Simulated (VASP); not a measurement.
Write the native input for VASP 6.6.1 that does the following.

| Quantity | Value |
| --- | --- |
| Task | single point |
| Functional | LDA |
| Potentials or basis | VASP PAW LDA potentials, release 64 (As) |
| Cutoff | 400 eV |
| k mesh | 12 × 12 × 1 |
| Occupations | gaussian, width 0.03 eV |
| Spin | no spin polarisation |
| Dipole correction | yes |
| Further INCAR settings | ALGO = Normal; EDIFF = 1e-06; NBANDS = 12; NELMDL = -8 |

The structure of As lies in POSCAR:

```
As
1.0
    3.6000000000      0.0000000000      0.0000000000
   -1.8000000000      3.1176914536      0.0000000000
    0.0000000000      0.0000000000     15.4000000000
As
2
Direct
    0.3333330000      0.6666670000      0.4545454545
    0.6666670000      0.3333330000      0.5454545455
```

These files were run (other wordings do the same):

INCAR

```
SYSTEM = As
PREC     = Accurate       ! precision mode
ENCUT    = 400            ! plane-wave cutoff, eV
EDIFF    = 1E-6           ! SCF threshold, eV
ISMEAR   = 0              ! smearing method
SIGMA    = 0.03           ! smearing width, eV
LREAL    = .False.        ! projectors in reciprocal space
LASPH    = .True.         ! aspherical terms in the spheres
NELM     = 120            ! most SCF steps
ALGO     = Normal         ! electronic algorithm
ISIF     = 2              ! what is computed and relaxed
LWAVE    = .False.        ! write WAVECAR
LCHARG   = .True.         ! write CHGCAR
LDIPOL   = .True.       
IDIPOL   = 3            
DIPOL    = 0.5 0.5 0.500
GGA      = CA             ! functional
LELF     = .True.         ! ELF
LVHAR    = .True.       
LVACPOTAV= .True.       
NBANDS   = 12             ! bands
GGA_COMPAT= .False.      
NELMDL   = -8
```

KPOINTS

```
regular mesh
0
Gamma
  12 12 1
  0 0 0
```

Potentials or basis: VASP PAW LDA potentials, release 64 (As).

Launch:

```sh
$ cat potpaw_LDA.64/As/POTCAR > POTCAR
$ mpirun -np 1 vasp_std > vasp.out
```

Results of the run:

* Largest force: 0.428 eV/Å
* Band gap on the k mesh: 1.51 eV (least direct gap 1.83 eV)

It took 24 s on 1 thread of Intel Xeon 8481C, with other jobs on the host, peak memory 0.19 GiB.
